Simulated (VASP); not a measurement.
# NaF (P6_3/mmc) in VASP: settings compared

NaF is run at these levels: PBEsol, LDA, PBE, r2SCAN; tasks: single point.

Program: VASP 6.6.1. These are calculated values, not measurements. Logs are shortened: lines on timing, memory, paths and dates and some standing lists are left out, and cuts for length are marked.

## (1) The cell of the first run

Symmetry: P6_3/mmc, No. 194, hexagonal system. Conventional cell: a = 3.868 Å, b = 3.868 Å, c = 4.551 Å, α = 90.00°, β = 90.00°, γ = 120.00°. Na (site symmetry -6m2) has 5 F at 2.23 to 2.28 Å within 3.0 Å. F (site symmetry -6m2) has 5 Na at 2.23 to 2.28 Å within 3.0 Å.

## (2) Single point, PBEsol

INCAR reads:

```
PREC     = Accurate       # precision mode
ENCUT    = 600            # plane-wave cutoff, eV
EDIFF    = 1E-6           # SCF threshold, eV
ISMEAR   = 0              # smearing method
SIGMA    = 0.01           # smearing width, eV
LREAL    = F              # projectors in reciprocal space
LASPH    = T              # aspherical terms in the spheres
NELM     = 120            # most SCF steps
ALGO     = Normal         # electronic algorithm
ISIF     = 2              # what is computed and relaxed
LWAVE    = F              # write WAVECAR
LCHARG   = F              # write CHGCAR
GGA      = PS             # functional
NBANDS   = 22             # bands
GGA_COMPAT= F
```

KPOINTS reads:

```
Automatic mesh
0
Gamma
  3 3 2
```

POSCAR reads:

```
NaF
1.0
    3.8680646492      0.0000000000      0.0000000000
   -1.9340323246      3.3498422497      0.0000000000
    0.0000000000      0.0000000000      4.5513806479
Na F
2 2
Direct
    0.3333333333      0.6666666667     -0.0625000000
    0.6666666667      0.3333333333      0.4375000000
    0.3333333333      0.6666666667      0.4375000000
    0.6666666667      0.3333333333      0.9375000000
```

Potentials or basis: VASP PAW PBE potentials, release 64 (Na_pv, F).

Run with:

```bash
$ cat potpaw_PBE.64/Na_pv/POTCAR potpaw_PBE.64/F/POTCAR > POTCAR
$ mpirun -np 1 vasp_std > vasp.out
```

OUTCAR:

```text
PREC = Accurate
   ENCUT = 600
   EDIFF = 1E-6
   ISMEAR = 0
   LREAL = F
   LASPH = T
   NELM = 120
   ISIF = 2
   GGA = PS

 ion  position               nearest neighbor table
   1  0.333  0.667  0.938-   4 2.23   4 2.23   4 2.23   3 2.28   3 2.28
   2  0.667  0.333  0.438-   3 2.23   3 2.23   3 2.23   4 2.28   4 2.28
   3  0.333  0.667  0.438-   2 2.23   2 2.23   2 2.23   1 2.28   1 2.28
   4  0.667  0.333  0.938-   1 2.23   1 2.23   1 2.23   2 2.28   2 2.28

  LATTYP: Found a hexagonal cell.
 ALAT       =     3.8680646492
 C/A-ratio  =     1.1766557854

  Lattice vectors:

 A1 = (   3.8680646492,   0.0000000000,   0.0000000000)
 A2 = (  -1.9340323246,   3.3498422497,   0.0000000000)
 A3 = (   0.0000000000,   0.0000000000,   4.5513806479)

Analysis of symmetry for initial positions (statically):
=====================================================================
 Subroutine PRICEL returns:
 Original cell was already a primitive cell.

 Routine SETGRP: Setting up the symmetry group for a
 hexagonal supercell.

 Subroutine GETGRP returns: Found 24 space group operations
 (whereof  6 operations were pure point group operations)
 out of a pool of 24 trial point group operations.

The static configuration has the point symmetry C_3v.
 The point group associated with its full space group is D_6h.

Analysis of symmetry for dynamics (positions and initial velocities):
=====================================================================
 Subroutine PRICEL returns:
 Original cell was already a primitive cell.

 Routine SETGRP: Setting up the symmetry group for a
 hexagonal supercell.

 Subroutine GETGRP returns: Found 24 space group operations
 (whereof  6 operations were pure point group operations)
 out of a pool of 24 trial point group operations.

The dynamic configuration has the point symmetry C_3v.
 The point group associated with its full space group is D_6h.

 Subroutine INISYM returns: Found 24 space group operations
 (whereof  6 operations are pure point group operations),
 and found     1 'primitive' translations

----------------------------------------------------------------------------------------

                                     Primitive cell

  volume of cell :      58.9741

  direct lattice vectors                    reciprocal lattice vectors
     3.868064649  0.000000000  0.000000000     0.258527220  0.149260760  0.000000000
    -1.934032325  3.349842250  0.000000000     0.000000000  0.298521520  0.000000000
     0.000000000  0.000000000  4.551380648     0.000000000  0.000000000  0.219713550

  length of vectors
     3.868064649  3.868064649  4.551380648     0.298521520  0.298521520  0.219713550

  position of ions in fractional coordinates (direct lattice)
     0.333333333  0.666666667  0.937500000
     0.666666667  0.333333333  0.437500000
     0.333333333  0.666666667  0.437500000
     0.666666667  0.333333333  0.937500000

  ion indices of the primitive-cell ions
   primitive index   ion index
                 1           1
                 2           2
                 3           3
                 4           4

----------------------------------------------------------------------------------------

 KPOINTS: Automatic mesh

Automatic generation of k-mesh.
 Grid dimensions read from file:
 generate k-points for:    3    3    2

 Generating k-lattice:

  Cartesian coordinates                     Fractional coordinates (reciprocal lattice)
     0.086175740  0.049753587  0.000000000     0.333333333 -0.000000000  0.000000000
     0.000000000  0.099507173  0.000000000     0.000000000  0.333333333  0.000000000
     0.000000000  0.000000000  0.109856775     0.000000000  0.000000000  0.500000000

  Length of vectors
     0.099507173  0.099507173  0.109856775

  Shift w.r.t. Gamma in fractional coordinates (k-lattice)
     0.000000000  0.000000000  0.000000000

 Subroutine IBZKPT returns following result:
 ===========================================

 Found      6 irreducible k-points:

 Following reciprocal coordinates:
            Coordinates               Weight
  0.000000  0.000000  0.000000      1.000000
  0.333333  0.000000  0.000000      6.000000
  0.333333  0.333333  0.000000      2.000000
  0.000000  0.000000  0.500000      1.000000
  0.333333  0.000000  0.500000      6.000000
  0.333333  0.333333  0.500000      2.000000
   k-points           NKPTS =      6   k-points in BZ     NKDIM =      6   number of bands    NBANDS=     22
   number of dos      NEDOS =    301   number of ions     NIONS =      4
   total plane-waves  NPLWV =  36864
   dimension x,y,z NGX =    32 NGY =   32 NGZ =   36
   dimension x,y,z NGXF=    64 NGYF=   64 NGZF=   72
   ions per type =               2   2
   NGX,Y,Z   is equivalent  to a cutoff of  13.75, 13.75, 13.15 a.u.
   NGXF,Y,Z  is equivalent  to a cutoff of  27.51, 27.51, 26.30 a.u.
 SYSTEM =  unknown system
   PREC   = accura    normal or accurate (medium, high low for compatibility)
   ISTART =      0    job   : 0-new  1-cont  2-samecut
   ICHARG =      2    charge: 1-file 2-atom 10-const
   ISPIN  =      1    spin polarized calculation?
   LNONCOLLINEAR =      F non collinear calculations
   LSORBIT =      F    spin-orbit coupling
   LASPH  =      T    aspherical Exc in radial PAW
   ENCUT  =  600.0 eV  44.10 Ry    6.64 a.u.   7.73  7.73  9.09*2*pi/ulx,y,z
   NELM   =    120;   NELMIN=  2; NELMDL= -5     # of ELM steps
   EDIFF  = 0.1E-05   stopping-criterion for ELM
   LREAL  =      F    real-space projection
   EDIFFG = 0.1E-04   stopping-criterion for IOM
   NSW    =      0    number of steps for IOM
   IBRION =     -1    ionic relax: 0-MD 1-quasi-New 2-CG
   NFREE  =      0    steps in history (QN), initial steepest desc. (CG)
   ISIF   =      2    stress and relaxation
   ISYM   =      2    0-nonsym 1-usesym 2-fastsym
   POTIM  = 0.5000    time-step for ionic-motion
   TEBEG  =    0.0;   TEEND  =   0.0 temperature during run
   PSTRESS=    0.0 pullay stress
   NELECT =      28.0000    total number of electrons
   NUPDOWN=      -1.0000    fix difference up-down
   EMIN   =  10.00;   EMAX   =-10.00  energy-range for DOS
   EFERMI =   0.00;   METHOD = LEGACY
   ISMEAR =     0;   SIGMA  =   0.01  broadening in eV -4-tet -1-fermi 0-gaus
   EFERMI_NEDOS =   21; number of points for ismear=-14 and -15
   IALGO  =     38    algorithm
   IMIX   =      4    mixing-type and parameters
     AMIX     =   0.40;   BMIX     =  1.00
     AMIX_MAG =   1.60;   BMIX_MAG =  1.00
  volume/ion in A,a.u.               =      14.74        99.49
  Fermi-wavevector in a.u.,A,eV,Ry     =   1.277146  2.413455 22.192477  1.631101
  Thomas-Fermi vector in A             =   2.409762
   LORBIT       =      0    0 simple, 1 ext, 2 COOP (PROOUT), +10 PAW based schemes
   GGA     = PS    functional components
   LHFCALC =     F    Hartree Fock is set to
   AEXX    =    0.0000 exact exchange contribution
   IVDW    =     0    specifies the selected vdW correction
   LEPSILON=     F    determine dielectric tensor
   LRPA    =     F    only Hartree local field effects (RPA)
 non-spin polarized calculation
 Gauss-broadening in eV      SIGMA  =   0.01
  energy-cutoff  :      600.00
  volume of cell :       58.97
 maximum number of plane-waves:      2010
 NGX is ok and might be reduce to    32
   NGX = 15   NGY = 15   NGZ = 19

 number of electron      28.0000004 magnetization

 Free energy of the ion-electron system (eV)
  ---------------------------------------------------
  ext. energy  EPLUGINS =         0.00000000
  ---------------------------------------------------
  free energy    TOTEN  =       -17.34618053 eV

  energy without entropy =      -17.34618053  energy(sigma->0) =      -17.34618053

 E-fermi :  -2.7155     XC(G=0):  -8.2748

 val. band max:       -2.8659805606   @ k =   0.0000   0.0000   0.0000
 cond. band min:       2.7452651636   @ k =   0.0000   0.0000   0.0000
 fundamental gap:      5.6112457242
 Fermi energy:        -2.7155316998

 k-point     1 :       0.0000    0.0000    0.0000
  band No.  band energies     occupation
      1     -21.8703      2.00000
      2     -21.8102      2.00000
      3     -21.7612      2.00000
      4     -21.7612      2.00000
      5     -21.7091      2.00000
      6     -21.7091      2.00000
[... 14 lines left out ...]
     21      15.2319      0.00000
     22      15.4830      0.00000

 k-point     2 :       0.3333    0.0000    0.0000
  band No.  band energies     occupation
      1     -22.2745      2.00000
      2     -22.2250      2.00000
      3     -21.7772      2.00000
      4     -21.7763      2.00000
      5     -21.7078      2.00000
      6     -21.6947      2.00000
[... 14 lines left out ...]
     21      13.1785      0.00000
     22      13.7282      0.00000

 k-point     3 :       0.3333    0.3333    0.0000
  band No.  band energies     occupation
      1     -22.3511      2.00000
      2     -22.3511      2.00000
      3     -21.7992      2.00000
      4     -21.7346      2.00000
      5     -21.7346      2.00000
      6     -21.7133      2.00000
[... 14 lines left out ...]
     21      12.8116      0.00000
     22      15.9732      0.00000

 k-point     4 :       0.0000    0.0000    0.5000
  band No.  band energies     occupation
      1     -22.2608      2.00000
      2     -22.2608      2.00000
      3     -21.7347      2.00000
      4     -21.7347      2.00000
      5     -21.7347      2.00000
      6     -21.7347      2.00000
[... 14 lines left out ...]
     21      15.8185      0.00000
     22      15.8185      0.00000

 k-point     5 :       0.3333    0.0000    0.5000
  band No.  band energies     occupation
      1     -22.4728      2.00000
      2     -22.4728      2.00000
      3     -21.7417      2.00000
      4     -21.7417      2.00000
      5     -21.6904      2.00000
      6     -21.6904      2.00000
[... 14 lines left out ...]
     21      14.6123      0.00000
     22      14.6123      0.00000

 k-point     6 :       0.3333    0.3333    0.5000
  band No.  band energies     occupation
      1     -22.5498      2.00000
      2     -22.5498      2.00000
      3     -21.7558      2.00000
      4     -21.7558      2.00000
      5     -21.6763      2.00000
      6     -21.6763      2.00000
[... 14 lines left out ...]
     21      17.0462      0.00000
     22      17.0462      0.00000

------------------------ aborting loop because EDIFF is reached ----------------------------------------

  FORCE on cell =-STRESS in cart. coord.  units (eV):
  Direction    XX          YY          ZZ          XY          YZ          ZX
  --------------------------------------------------------------------------------------
  -------------------------------------------------------------------------------------
  Total        0.2582657      0.2582657      0.3516143      0.0000000      0.0000000      0.0000000
  in kB        7.0164274      7.0164274      9.5524744      0.0000000      0.0000000      0.0000000
  external PRESSURE =       7.8617764 kB  Pullay stress =       0.0000000 kB

 VOLUME and BASIS-vectors are now :
 -----------------------------------------------------------------------------
  energy-cutoff  :      600.00
  volume of cell :       58.97
      direct lattice vectors                 reciprocal lattice vectors
     3.868064649  0.000000000  0.000000000     0.258527220  0.149260760  0.000000000
    -1.934032325  3.349842250  0.000000000     0.000000000  0.298521520  0.000000000
     0.000000000  0.000000000  4.551380648     0.000000000  0.000000000  0.219713550

 POSITION                                       TOTAL-FORCE (eV/Angst)
 -----------------------------------------------------------------------------------
     -0.00000      2.23323      4.26692         0.000000     -0.000000      0.000000
      1.93403      1.11661      1.99123        -0.000000      0.000000      0.000000
     -0.00000      2.23323      1.99123         0.000000     -0.000000      0.000000
      1.93403      1.11661      4.26692         0.000000      0.000000     -0.000000
 -----------------------------------------------------------------------------------
    total drift:                               -0.000000      0.000000      0.000000

  FREE ENERGIE OF THE ION-ELECTRON SYSTEM (eV)
  ---------------------------------------------------
  free  energy   TOTEN  =       -17.3461805312 eV

  energy  without entropy=      -17.3461805312  energy(sigma->0) =      -17.34618053
```

Wall time 10 s (1 thread of Intel Xeon 8259CL, shared host); peak memory 0.17 GiB.

Results:

```
Free energy            : -17.3462 eV
Pressure               : 0.8 GPa
Band gap on the k mesh : 5.61 eV
```

Stress tensor (GPa, compression positive):
```
0.70 0.00 0.00
0.00 0.70 0.00
0.00 0.00 0.96
```

Caveat: the k points lie up to 0.69 Å⁻¹ apart; the structure was generated, so it needn't be the stable form of NaF; the PAW data sets were made with another functional, which shifts forces and pressure a little.

## (3) Single point, LDA

INCAR reads:

```
SYSTEM = NaF
  PREC = Accurate
  ENCUT = 600
  EDIFF = 1E-6
  ISMEAR = 0
  SIGMA = 0.01
  LREAL = .FALSE.
  LASPH = .TRUE.
  NELM = 120
  ALGO = Normal
  ISIF = 2
  LWAVE = .FALSE.
  LCHARG = .FALSE.
  GGA = CA
  NBANDS = 22
  GGA_COMPAT = .FALSE.
```

KPOINTS reads:

```
Automatic mesh
0
G
  6 6 2
  0 0 0
```

POSCAR is that of step 2.

Potentials or basis: VASP PAW LDA potentials, release 64 (Na_pv, F).

Run with:

```bash
$ cat potpaw_LDA.64/Na_pv/POTCAR potpaw_LDA.64/F/POTCAR > POTCAR
$ mpirun -np 1 vasp_std > vasp.out
```

It took 14 s on 1 thread of Intel Xeon 8259CL, shared host; peak memory 0.16 GiB.

It converged, with:

- Free energy: -18.3669 eV
- Pressure: -2.6 GPa
- Band gap on the k mesh: 5.37 eV

Stress tensor (GPa, compression positive):
```
-2.49  0.00  0.00
 0.00 -2.49  0.00
 0.00  0.00 -2.90
```

Levels at points of the mesh, in eV from the valence-band top:
| k point | band 10 | band 11 | band 12 | band 13 | band 14 | band 15 | band 16 | band 17 | band 18 | band 19 |
| --- | --- | --- | --- | --- | --- | --- | --- | --- | --- | --- |
| (0.00, 0.00, 0.00) | -0.62 | -0.62 | -0.30 | -0.30 | 0.00 | 5.37 | 12.58 | 12.60 | 15.17 | 15.17 |
| (0.50, 0.00, 0.00) | -0.77 | -0.74 | -0.64 | -0.38 | -0.17 | 8.50 | 10.11 | 12.50 | 14.78 | 15.01 |
| (0.00, 0.00, 0.50) | -0.87 | -0.47 | -0.47 | -0.47 | -0.47 | 7.68 | 7.68 | 16.08 | 16.08 | 16.08 |
| (0.50, 0.00, 0.50) | -1.35 | -0.49 | -0.49 | -0.27 | -0.27 | 9.54 | 9.54 | 12.14 | 12.14 | 15.48 |

Caveat: the k points lie up to 0.69 Å⁻¹ apart; the structure was generated, so it needn't be the stable form of NaF.

## (4) Single point, PBE

INCAR reads:

```
SYSTEM = NaF
PREC = Accurate ; ENCUT = 600
EDIFF = 1E-6 ; ISMEAR = 0
SIGMA = 0.01 ; LREAL = .FALSE.
LASPH = .TRUE. ; NELM = 120
ALGO = Normal ; ISIF = 2
LWAVE = .FALSE. ; LCHARG = .TRUE.
GGA = PE ; LELF = .TRUE.
LVHAR = .TRUE. ; NBANDS = 22
GGA_COMPAT = .FALSE.
```

KPOINTS reads:

```
regular mesh
0
G
  6 6 4
  0 0 0
```

POSCAR is that of step 3.

Potentials or basis: VASP PAW PBE potentials, release 64 (Na_pv, F).

Run with:

```bash
$ cat potpaw_PBE.64/Na_pv/POTCAR potpaw_PBE.64/F/POTCAR > POTCAR
$ mpirun -np 1 vasp_std > vasp.out
```

Run time: 22 s. Hardware: 1 thread of Intel Xeon 8259CL, shared host; peak memory 0.19 GiB.

Results (log left out):

```yaml
Free_energy: -16.9686 eV
Pressure: 2.4 GPa
Band_gap_on_the_k_mesh: 5.68 eV
```

Stress tensor (GPa, compression positive):
```
2.20 0.00 0.00
0.00 2.20 0.00
0.00 0.00 2.84
```

Levels at points of the mesh, in eV from the valence-band top:
| k point | band 10 | band 11 | band 12 | band 13 | band 14 | band 15 | band 16 | band 17 | band 18 | band 19 |
| --- | --- | --- | --- | --- | --- | --- | --- | --- | --- | --- |
| (0.00, 0.00, 0.00) | -0.60 | -0.60 | -0.30 | -0.30 | 0.00 | 5.68 | 12.86 | 12.99 | 15.51 | 15.51 |
| (0.50, 0.00, 0.00) | -0.75 | -0.71 | -0.62 | -0.36 | -0.17 | 8.83 | 10.41 | 12.92 | 15.14 | 15.31 |
| (0.00, 0.00, 0.50) | -0.83 | -0.46 | -0.46 | -0.46 | -0.46 | 7.98 | 7.98 | 16.45 | 16.45 | 16.45 |
| (0.50, 0.00, 0.50) | -1.30 | -0.48 | -0.48 | -0.26 | -0.26 | 9.89 | 9.89 | 12.46 | 12.46 | 15.87 |

Caveat: the structure was generated, so it needn't be the stable form of NaF.

[end of part 1 of 2]
